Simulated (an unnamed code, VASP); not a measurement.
**Two plane-wave programs on Sn**

INCAR

```
PREC = Accurate ; ENCUT = 520
EDIFF = 1E-7 ; ISMEAR = -1
SIGMA = 0.1 ; LREAL = False
LASPH = True ; NELM = 100
ALGO = Normal ; ISIF = 2
LWAVE = False ; LCHARG = False
NBANDS = 21
```

The input KPOINTS:

```
Automatic mesh
0
Gamma
  2 2 2
```

Contents of POSCAR:

```
Sn
1.0
    0.0000000000      3.2380799619      3.2380799619
    3.2380799619      0.0000000000      3.2380799619
    3.2380799619      3.2380799619      0.0000000000
Sn
2
Direct
    0.5000000000      0.5000000000      0.5000000000
    0.7500000000      0.7500000000      0.7500000000
```

Input for the unnamed code:

```yaml
crystal:
  lattice:
    - [0.0, 3.2380799619, 3.2380799619]
    - [3.2380799619, 0.0, 3.2380799619]
    - [3.2380799619, 3.2380799619, 0.0]
  atoms:
    - { symbol: Sn, position: [0.5, 0.5, 0.5] }
    - { symbol: Sn, position: [0.75, 0.75, 0.75] }
hamiltonian:
  xc: lda
  pseudopotentials:
    kind: paw
    paw:
      Sn: "pseudopotentials/Sn.paw"
basis:
  ecutwfc: 420
  fft_grid_basis: typed
kpoints:
  mp_grid: { grid: [2, 2, 2], shift: [0, 0, 0] }
magnetization:
  spin_polarized: false
scf:
  occupations: { method: fermi_dirac, width: 0.1 }
  lower_state_search: "off"
output:
  stress: true
```

Alike in both runs: task single point; functional LDA; k mesh 2 × 2 × 2; occupations fermi-dirac, width 0.1 eV; no spin polarisation.

|  | VASP | unnamed code |
| --- | --- | --- |
| version | VASP 6.6.1 | unnamed code |
| potentials or method | VASP PAW LDA potentials, release 64 (Sn_d), cutoff 520 eV | plane waves (420 eV) with PAW, scalar-relativistic |
| valence electrons in the cell | 28 | 28 |

|  | VASP | unnamed code | unnamed code less VASP |
| --- | --- | --- | --- |
| pressure (GPa) | 8.8 | 8.8 | -0.01 |

LDA's correlation is that of Perdew and Zunger in VASP and of Perdew and Wang (1992) in the unnamed code.

The k mesh is coarse, so the values compare programs but aren't converged.

Run times:

|  | unnamed code | VASP |
| --- | --- | --- |
| wall time | 0.28 s | not given |
| run on | 2 threads | 1 core |
| processor | Intel Xeon 6975P-C (Granite Rapids) | Intel Xeon 8259CL |
| launch command | `dft run input.yaml --threads 2 --pin off --max-ram 5120MiB --backend cpu --events-out ev --progress --plain --runs-dir out` | `mpirun -np 1 vasp_std > vasp.out` |

Each run was timed once on a shared host, so it is rough. A run may also have computed things that aren't shown. The unnamed code was a development build.
